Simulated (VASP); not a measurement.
# BeAl35HN36 (a cell with a defect) in VASP: single point with PBE

Aim: the single point of BeAl35HN36 (a cell with a defect) with PBE.

Program: VASP 6.6.1. These are calculated values, not measurements. Logs are shortened: lines on timing, memory, paths and dates and some standing lists are left out, and cuts for length are marked.

## Step 1: The cell of the first run

The cell holds a defect, 73 atoms: a = 9.389 Å, b = 9.389 Å, c = 10.035 Å, α = 90.00°, β = 90.00°, γ = 120.00°.

## Step 2: Single point, PBE

File INCAR:

```
SYSTEM = BeAl35HN36
PREC     = Accurate       ! precision mode
ENCUT    = 520            ! plane-wave cutoff, eV
EDIFF    = 1E-6           ! SCF threshold, eV
ISMEAR   = 0              ! smearing method
SIGMA    = 0.01           ! smearing width, eV
LREAL    = Auto         
LASPH    = .TRUE.         ! aspherical terms in the spheres
NELM     = 80             ! most SCF steps
ALGO     = Normal         ! electronic algorithm
ISIF     = 2              ! what is computed and relaxed
LWAVE    = .FALSE.        ! write WAVECAR
LCHARG   = .FALSE.        ! write CHGCAR
GGA      = PE             ! functional
NBANDS   = 186            ! bands
```

File KPOINTS:

```
Automatic mesh
0
Gamma
  1 1 1
  0.25 0.25 0.25
```

File POSCAR:

```
BeAl35HN36
1.0
    9.3892708701      0.0000000899      0.0000000000
   -4.6946355101      8.1313470499      0.0000000000
    0.0000000000      0.0000000000     10.0348065900
Al N Be H
35 36 1 1
Direct
    0.2239613342      0.1123665016      0.2499396780
    0.1096919605      0.2124711270      0.5050752421
    0.2254377515      0.1118452818      0.7517934740
    0.1127477284      0.2228010636      0.9983044096
    0.2256213328      0.4461255318      0.2412562309
    0.1099624358      0.5639308112      0.5049775976
    0.2285124840      0.4476726511      0.7466496884
    0.1127944953      0.5569026234      0.9983110366
    0.2239631791      0.7784009224      0.2499315941
    0.1135431008      0.8901950891      0.5007285012
    0.2254454693      0.7804400946      0.7517938504
    0.1128932986      0.8899262253      1.0011133600
    0.5568188960      0.1118619153      0.2516189258
    0.4468891367      0.2275409120      0.5012105879
    0.5572143298      0.1120711075      0.7511865960
    0.4470417323      0.2244394752      1.0014569324
    0.5557355281      0.4474344878      0.2550263236
    0.5567605817      0.4461535436      0.7482376670
    0.4470638087      0.5570171035      0.9988345081
    0.5555743185      0.7751118676      0.2549715901
    0.4468308959      0.8864094460      0.5012358778
    0.5566949090      0.7774904615      0.7482820627
    0.4470219544      0.8896182726      1.0014330168
    0.8889895010      0.1096010218      0.2492743309
    0.7763675641      0.2217120309      0.5014728542
    0.8900504034      0.1116001855      0.7512007140
    0.7793706654      0.2231945766      1.0010293492
    0.8891281448      0.4462827349      0.2494035745
    0.7768223892      0.5568572143      0.5007023886
    0.8901724475      0.4453173897      0.7511535659
    0.7784846212      0.5564616008      1.0005687547
    0.8903999975      0.7786159792      0.2507686455
    0.7766552537      0.8868549346      0.5006409707
    0.8909953745      0.7789155223      0.7508853370
    0.7784178907      0.8889292880      1.0005778197
    0.2243816918      0.1117594314      0.4408197753
    0.1119372738      0.2214696652      0.1884507694
    0.2245586409      0.1121202939      0.9416109978
    0.1136025649      0.2224158240      0.6925147223
    0.1827505393      0.4245032809      0.4295883673
    0.1120652224      0.5567242866      0.1884983360
    0.2246155057      0.4460294581      0.9387789432
    0.1137681237      0.5575575173      0.6924923618
    0.2244025996      0.7799796465      0.4408231529
    0.1130330767      0.8896591054      0.1915052009
    0.2245541322      0.7799071592      0.9416014008
    0.1135911489      0.8899557207      0.6913359026
    0.5552050651      0.1113569261      0.4420585832
    0.4470653770      0.2246268523      0.1927231944
    0.5570352296      0.1122855985      0.9421659628
    0.4466840055      0.2229292298      0.6915501800
    0.5533560033      0.4519946279      0.4452620006
    0.4461687168      0.5562365379      0.1890438612
    0.5570255910      0.4457702819      0.9395328885
    0.4486710843      0.5575784645      0.6833442773
    0.5531263480      0.7688926627      0.4452204867
    0.4470313211      0.8888338581      0.1926733593
    0.5569793081      0.7787332773      0.9395429123
    0.4466861378      0.8901759479      0.6915787415
    0.8873104920      0.1091478629      0.4412292621
    0.7796247687      0.2230103465      0.1918005704
    0.8897348074      0.1117604308      0.9413179223
    0.7799081852      0.2231140263      0.6916231080
    0.8874494346      0.4458290294      0.4413901763
    0.7777611555      0.5563078867      0.1914739448
    0.8898047568      0.4454716402      0.9412843777
    0.7806145842      0.5568820519      0.6913113280
    0.8914323717      0.7795255133      0.4413589158
    0.7776179462      0.8876548340      0.1914530164
    0.8906886683      0.7791002908      0.9414981048
    0.7805243788      0.8899697093      0.6912570499
    0.4912910726      0.5792698453      0.5153220236
    0.0603720921      0.3627907178      0.3972260998
```

Potentials or basis: VASP PAW PBE potentials, release 64 (Al, N, Be, H).

Started as:

```sh
$ cat potpaw_PBE.64/Al/POTCAR potpaw_PBE.64/N/POTCAR potpaw_PBE.64/Be/POTCAR potpaw_PBE.64/H/POTCAR > POTCAR
$ mpirun -np 1 vasp_std > vasp.out
```

OUTCAR:

```text
SYSTEM = BeAl35HN36
   PREC = Accurate
   ENCUT = 520
   EDIFF = 1E-6
   ISMEAR = 0
   LREAL = Auto
   LASPH = .TRUE.
   NELM = 80
   ISIF = 2
   GGA = PE

 ion  position               nearest neighbor table
   1  0.224  0.112  0.250-  37 1.90  49 1.90  45 1.90  36 1.92  12 3.08  16 3.08  10 3.10   2 3.10
                             4 3.10  14 3.11   5 3.13  13 3.13  17 3.13  24 3.13  32 3.13   9 3.14
   2  0.110  0.212  0.505-  36 1.87  39 1.88  40 1.91  60 1.92  73 2.01   3 3.04  10 3.04  26 3.05
                             7 3.09  33 3.09  14 3.10   1 3.10  24 3.13  25 3.17   5 3.26   6 3.30
   3  0.225  0.112  0.752-  51 1.90  47 1.90  39 1.90  38 1.90   2 3.04   4 3.07  12 3.08  16 3.09
                            14 3.09  10 3.10  11 3.11  15 3.11  18 3.13  34 3.13   7 3.14  26 3.15
   4  0.113  0.223  0.998-  38 1.90  62 1.90  37 1.91  42 1.91   5 3.04   3 3.07  26 3.07   1 3.10
                            24 3.11   7 3.12  12 3.13  16 3.13  27 3.13   8 3.14  35 3.14  19 3.14
   5  0.226  0.446  0.241-  53 1.87  41 1.90  37 1.90  40 1.92  73 2.06  19 3.03   4 3.04   8 3.04
                            17 3.10  20 3.10   1 3.13   9 3.13  28 3.16  24 3.16   6 3.26   2 3.26
   6  0.110  0.564  0.505-  44 1.87  43 1.88  40 1.91  64 1.92  73 2.02  11 3.04  10 3.05  30 3.05
                             7 3.09  29 3.10   9 3.10  21 3.10  28 3.13  25 3.17   5 3.26   2 3.30
   7  0.229  0.448  0.747-  55 1.90  43 1.91  39 1.91  42 1.93   6 3.09   2 3.09  22 3.09  18 3.09
                            19 3.09   4 3.12   8 3.12   3 3.14  11 3.14  30 3.17  26 3.17
   8  0.113  0.557  0.998-  46 1.90  66 1.90  42 1.91  41 1.91   5 3.04  11 3.07  30 3.07   9 3.10
                            28 3.11   7 3.12  12 3.13  23 3.13  27 3.13   4 3.14  31 3.14  19 3.14
   9  0.224  0.778  0.250-  45 1.90  57 1.90  41 1.91  44 1.92  23 3.08  12 3.08   6 3.10  10 3.10
[... 87 lines left out ...]
  70  0.891  0.779  0.941-  35 1.90  12 1.90  31 1.90  34 1.91
  71  0.781  0.890  0.691-  34 1.90  26 1.90  22 1.91  33 1.91
  72  0.491  0.579  0.515-  52 1.72  55 1.72  56 1.72  33 2.79  29 2.80  22 2.86  18 2.86
  73  0.060  0.363  0.397-  40 1.05   2 2.01   6 2.02   5 2.06

  LATTYP: Found a hexagonal cell.
 ALAT       =     9.3892708701
 C/A-ratio  =     1.0687524866

  Lattice vectors:

 A1 = (   9.3892708701,   0.0000000899,   0.0000000000)
 A2 = (  -4.6946355101,   8.1313470499,   0.0000000000)
 A3 = (   0.0000000000,   0.0000000000,  10.0348065900)

Analysis of symmetry for initial positions (statically):
=====================================================================
 Subroutine PRICEL returns:
 Original cell was already a primitive cell.

 Routine SETGRP: Setting up the symmetry group for a
 hexagonal supercell.

 Subroutine GETGRP returns: Found  1 space group operations
 (whereof  1 operations were pure point group operations)
 out of a pool of 24 trial point group operations.

The static configuration has the point symmetry C_1 .

Analysis of symmetry for dynamics (positions and initial velocities):
=====================================================================
 Subroutine PRICEL returns:
 Original cell was already a primitive cell.

 Routine SETGRP: Setting up the symmetry group for a
 hexagonal supercell.

 Subroutine GETGRP returns: Found  1 space group operations
 (whereof  1 operations were pure point group operations)
 out of a pool of 24 trial point group operations.

The dynamic configuration has the point symmetry C_1 .

 Subroutine INISYM returns: Found  1 space group operations
 (whereof  1 operations are pure point group operations),
 and found     1 'primitive' translations

----------------------------------------------------------------------------------------

                                     Primitive cell

  volume of cell :     766.1316

  direct lattice vectors                    reciprocal lattice vectors
     9.389270870  0.000000090  0.000000000     0.106504542  0.061490427  0.000000000
    -4.694635510  8.131347050  0.000000000    -0.000000001  0.122980853  0.000000000
[... 191 lines left out ...]
   number of dos      NEDOS =    301   number of ions     NIONS =     73
   total plane-waves  NPLWV = 392000
   dimension x,y,z NGX =    70 NGY =   70 NGZ =   80
   dimension x,y,z NGXF=   140 NGYF=  140 NGZF=  160
   ions per type =              35  36   1   1
   NGX,Y,Z   is equivalent  to a cutoff of  12.39, 12.39, 13.25 a.u.
   NGXF,Y,Z  is equivalent  to a cutoff of  24.79, 24.79, 26.51 a.u.
 SYSTEM =  BeAl35HN36
   PREC   = accura    normal or accurate (medium, high low for compatibility)
   ISTART =      0    job   : 0-new  1-cont  2-samecut
   ICHARG =      2    charge: 1-file 2-atom 10-const
   ISPIN  =      1    spin polarized calculation?
   LNONCOLLINEAR =      F non collinear calculations
   LSORBIT =      F    spin-orbit coupling
   LASPH  =      T    aspherical Exc in radial PAW
   ENCUT  =  520.0 eV  38.22 Ry    6.18 a.u.  17.46 17.46 18.66*2*pi/ulx,y,z
   NELM   =     80;   NELMIN=  2; NELMDL= -5     # of ELM steps
   EDIFF  = 0.1E-05   stopping-criterion for ELM
   LREAL  =      T    real-space projection
   EDIFFG = 0.1E-04   stopping-criterion for IOM
   NSW    =      0    number of steps for IOM
   IBRION =     -1    ionic relax: 0-MD 1-quasi-New 2-CG
   NFREE  =      0    steps in history (QN), initial steepest desc. (CG)
   ISIF   =      2    stress and relaxation
   ISYM   =      2    0-nonsym 1-usesym 2-fastsym
   POTIM  = 0.5000    time-step for ionic-motion
   TEBEG  =    0.0;   TEEND  =   0.0 temperature during run
   PSTRESS=    0.0 pullay stress
   NELECT =     288.0000    total number of electrons
   NUPDOWN=      -1.0000    fix difference up-down
   EMIN   =  10.00;   EMAX   =-10.00  energy-range for DOS
   EFERMI =   0.00;   METHOD = LEGACY
   ISMEAR =     0;   SIGMA  =   0.01  broadening in eV -4-tet -1-fermi 0-gaus
   EFERMI_NEDOS =   21; number of points for ismear=-14 and -15
   IALGO  =     38    algorithm
   IMIX   =      4    mixing-type and parameters
     AMIX     =   0.40;   BMIX     =  1.00
     AMIX_MAG =   1.60;   BMIX_MAG =  1.00
  volume/ion in A,a.u.               =      10.49        70.82
  Fermi-wavevector in a.u.,A,eV,Ry     =   1.181511  2.232733 18.993310  1.395969
  Thomas-Fermi vector in A             =   2.317783
   LORBIT       =      0    0 simple, 1 ext, 2 COOP (PROOUT), +10 PAW based schemes
   GGA     = PE    functional components
   LHFCALC =     F    Hartree Fock is set to
   AEXX    =    0.0000 exact exchange contribution
   IVDW    =     0    specifies the selected vdW correction
   LEPSILON=     F    determine dielectric tensor
   LRPA    =     F    only Hartree local field effects (RPA)
 non-spin polarized calculation
 Gauss-broadening in eV      SIGMA  =   0.01
  energy-cutoff  :      520.00
  volume of cell :      766.13
 maximum number of plane-waves:     20622
 NGX is ok and might be reduce to    70

 number of electron     287.9999987 magnetization

 Free energy of the ion-electron system (eV)
  ---------------------------------------------------
  ext. energy  EPLUGINS =         0.00000000
  ---------------------------------------------------
  free energy    TOTEN  =      -538.39122583 eV

  energy without entropy =     -538.39122583  energy(sigma->0) =     -538.39122583

 E-fermi :   5.6955     XC(G=0): -10.8095

 val. band max:        5.6495667503   @ k =   0.2500   0.2500   0.2500
 cond. band min:      10.9361762124   @ k =  -0.2500   0.5000   0.2500
 fundamental gap:      5.2866094620
 Fermi energy:         5.6955082911

 k-point     1 :       0.2500    0.2500    0.2500
  band No.  band energies     occupation
      1      -9.6972      2.00000
      2      -8.8102      2.00000
      3      -8.5752      2.00000
      4      -8.5140      2.00000
      5      -8.3375      2.00000
      6      -8.1690      2.00000
[... 943 lines left out ...]
    155      11.8316      0.00000
    156      11.8841      0.00000
 [bands above 156 left out]

------------------------ aborting loop because EDIFF is reached ----------------------------------------

  FORCE on cell =-STRESS in cart. coord.  units (eV):
  Direction    XX          YY          ZZ          XY          YZ          ZX
  --------------------------------------------------------------------------------------
  -------------------------------------------------------------------------------------
  Total       -1.0826415     -2.9683095      1.3408602     -0.0427561      0.5837349      1.0839085
  in kB       -2.2640806     -6.2074951      2.8040820     -0.0894140      1.2207390      2.2667301
  external PRESSURE =      -1.8891646 kB  Pullay stress =       0.0000000 kB

 VOLUME and BASIS-vectors are now :
 -----------------------------------------------------------------------------
  energy-cutoff  :      520.00
  volume of cell :      766.13
      direct lattice vectors                 reciprocal lattice vectors
     9.389270870  0.000000090  0.000000000     0.106504542  0.061490427  0.000000000
    -4.694635510  8.131347050  0.000000000    -0.000000001  0.122980853  0.000000000
     0.000000000  0.000000000 10.034806590     0.000000000  0.000000000  0.099653141

 POSITION                                       TOTAL-FORCE (eV/Angst)
 -----------------------------------------------------------------------------------
      1.57531      0.91369      2.50810         0.027846     -0.013813      0.003299
      0.03245      1.72768      5.06833        -0.013964     -0.006036      0.014171
      1.59162      0.90945      7.54410         0.027727     -0.010676     -0.000299
      0.01265      1.81167     10.01779        -0.026152      0.013609      0.000212
      0.02402      3.62760      2.42096         0.024760     -0.017079     -0.000506
     -1.61498      4.58552      5.06735        -0.024856      0.011894     -0.004990
[... 65 lines left out ...]
      1.89340      4.71024      5.17116        -0.015989     -0.008596      0.035057
     -1.13632      2.94998      3.98609        -0.022689      0.009931     -0.011496
 -----------------------------------------------------------------------------------
    total drift:                               -0.009585     -0.012519      0.047311

  FREE ENERGIE OF THE ION-ELECTRON SYSTEM (eV)
  ---------------------------------------------------
  free  energy   TOTEN  =      -538.3912258280 eV

  energy  without entropy=     -538.3912258279  energy(sigma->0) =     -538.39122583
```

It took 24 min on 1 thread of Intel Xeon Platinum 8559C (Emerald Rapids), shared host; peak memory 1.1 GiB.

What came out:

```
Free energy            : -538.3912 eV
Pressure               : -0.2 GPa
Largest force          : 0.062 eV/Å
Band gap on the k mesh : 5.29 eV
```

Forces in eV/Å, atoms in the order of the input:
```
Al   0.028 -0.014  0.003
Al  -0.014 -0.006  0.014
Al   0.028 -0.011  0.000
Al  -0.026  0.014  0.000
Al   0.025 -0.017 -0.001
Al  -0.025  0.012 -0.005
Al   0.028 -0.019 -0.001
Al  -0.028  0.013  0.002
Al   0.027 -0.016  0.001
Al  -0.020  0.019  0.000
Al   0.029 -0.015  0.000
Al  -0.027  0.016  0.003
Al   0.025 -0.015  0.003
Al  -0.023  0.004  0.001
Al   0.025 -0.016  0.000
Al  -0.027  0.016  0.000
Al   0.024 -0.014 -0.004
Al   0.022 -0.019  0.004
Al  -0.028  0.015 -0.005
Al   0.028 -0.010 -0.004
Al  -0.031  0.023  0.004
Al   0.028 -0.018 -0.002
Al  -0.026  0.015  0.000
Al   0.031 -0.016  0.003
Al  -0.023  0.012  0.002
Al   0.024 -0.014  0.001
Al  -0.027  0.016  0.004
Al   0.028 -0.020  0.000
Al  -0.027  0.015  0.006
Al   0.027 -0.020  0.001
Al  -0.027  0.014  0.003
Al   0.024 -0.014 -0.001
Al  -0.027  0.028  0.001
Al   0.025 -0.016  0.002
Al  -0.025  0.015  0.002
N    0.040 -0.031 -0.003
N   -0.037  0.026 -0.006
N    0.040 -0.023 -0.003
N   -0.032  0.023  0.006
N    0.017  0.046 -0.009
N   -0.042  0.025 -0.003
N    0.039 -0.024  0.000
N   -0.039  0.021 -0.006
N    0.035 -0.037 -0.002
N   -0.038  0.023  0.000
N    0.038 -0.024 -0.001
N   -0.040  0.021 -0.003
N    0.036 -0.015  0.002
N   -0.042  0.021 -0.002
N    0.040 -0.021 -0.002
N   -0.041  0.025 -0.002
N    0.037 -0.026 -0.009
N   -0.039  0.022  0.005
N    0.039 -0.020  0.000
N   -0.034  0.019 -0.009
N    0.050 -0.016 -0.009
N   -0.037  0.019  0.001
N    0.039 -0.022  0.003
N   -0.039  0.022 -0.003
N    0.038 -0.047  0.014
N   -0.039  0.023 -0.002
N    0.040 -0.020 -0.003
N   -0.037  0.025  0.000
N    0.037 -0.026 -0.005
N   -0.041  0.027 -0.002
N    0.041 -0.021 -0.002
N   -0.042  0.025 -0.005
N    0.043 -0.026  0.000
N   -0.033  0.024  0.001
N    0.040 -0.024  0.000
N   -0.041  0.026 -0.002
Be  -0.016 -0.009  0.035
H   -0.023  0.010 -0.011
```

Stress tensor (GPa, compression positive):
```
-0.23 -0.01  0.23
-0.01 -0.62  0.12
 0.23  0.12  0.28
```
